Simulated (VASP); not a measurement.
Here is a VASP 6.6.1 calculation.

Contents of INCAR:

```
PREC = Accurate
ENCUT = 500
EDIFF = 1E-6
ISMEAR = -1
SIGMA = 0.05
LREAL = False
LASPH = True
NELM = 120
ALGO = Normal
ISIF = 2
LWAVE = False
LCHARG = False
NBANDS = 12
GGA_COMPAT = False
```

Contents of KPOINTS:

```
regular mesh
0
Gamma
  18 18 18
```

File POSCAR:

```
Au
1.0
    0.0000000000      2.0241690387      2.0241690387
    2.0241690387      0.0000000000      2.0241690387
    2.0241690387      2.0241690387      0.0000000000
Au
1
Direct
    0.0000000000      0.0000000000      0.0000000000
```

Potentials or basis: VASP PAW LDA potentials, release 64 (Au).

Run with:

```bash
$ cat potpaw_LDA.64/Au/POTCAR > POTCAR
$ mpirun -np 1 vasp_std > vasp.out
```

Problem. Estimate the band gap on the k mesh.

Solution. Zero (an odd number of electrons rules out a gap without spin polarisation).

Problem. Predict the pressure.

Solution. 0.5 GPa.

Caveat: spin-orbit coupling is left out, which moves the levels of the heavy elements.

Run time: the LDA single point behind this took 26 s on one MPI rank of Intel Xeon 8481C. The host was shared with other jobs, which can slow a run.
